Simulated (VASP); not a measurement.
Input of a VASP 6.6.1 run:

Contents of INCAR:

```
SYSTEM = LaPSe4
PREC = Accurate
ENCUT = 500
EDIFF = 1E-7
ISMEAR = 0
SIGMA = 0.15
LREAL = .FALSE.
LASPH = .TRUE.
NELM = 200
ALGO = Normal
ISIF = 3
LWAVE = .FALSE.
LCHARG = .FALSE.
GGA = PE
IBRION = 2
NSW = 36
EDIFFG = -0.08
GGA_COMPAT = .FALSE.
NELMIN = 4
LMAXMIX = 6
```

Contents of KPOINTS:

```
regular mesh
0
G
  3 3 3
  0 0 0
```

The input POSCAR:

```
LaPSe4
1.0
    0.0000000000      4.2592065800      4.2592065800
    4.2592065800      0.0000000000      4.2592065800
    4.2592065800      4.2592065800      0.0000000000
La P Se
1 1 4
Direct
    0.7500000000      0.7500000000      0.7500000000
    0.0000000000      0.0000000000      0.0000000000
    0.3735206500      0.3735206500      0.8794380400
    0.8794380400      0.3735206500      0.3735206500
    0.3735206500      0.3735206500      0.3735206500
    0.3735206500      0.8794380400      0.3735206500
```

Potentials or basis: VASP PAW PBE potentials, release 64 (La, P, Se).

Command:

```bash
$ cat potpaw_PBE.64/La/POTCAR potpaw_PBE.64/P/POTCAR potpaw_PBE.64/Se/POTCAR > POTCAR
$ mpirun -np 1 vasp_std > vasp.out
```

Problem. Predict the band gap on the k mesh.

Solution. Zero (bands 20 and 21 overlap by 1.12 eV).

Problem. Predict the relaxed cell.

Solution. a = 5.744 Å, b = 5.744 Å, c = 5.744 Å, α = 60.00°, β = 60.00°, γ = 60.00°.

Problem. Estimate the space group after relaxing (to 0.1 Å).

Solution. F-43m (No. 216).

Problem. Predict the relaxed volume.

Solution. 22.34 Å³/atom.

Step by step:
| step | energy change (eV) | largest force (eV/Å) | pressure (GPa) | volume (Å³) |
| --- | --- | --- | --- | --- |
| 1 | 0.0000 | 0.1413 | -6.70 | 154.53 |
| 2 | -0.4745 | 0.0247 | 1.18 | 131.67 |
| 3 | -0.4832 | 0.0042 | 0.03 | 134.03 |

Caveat: the k points lie up to 0.45 Å⁻¹ apart in the final cell, too coarse for converged energies and pressures of a metal; spin-orbit coupling is left out, which moves the levels of the heavy elements.

Time and hardware: the PBE cell relaxation behind this (6 atoms in its input) took 2.2 min of wall time on one MPI rank of Intel Xeon (Emerald Rapids). The host was shared with other jobs.
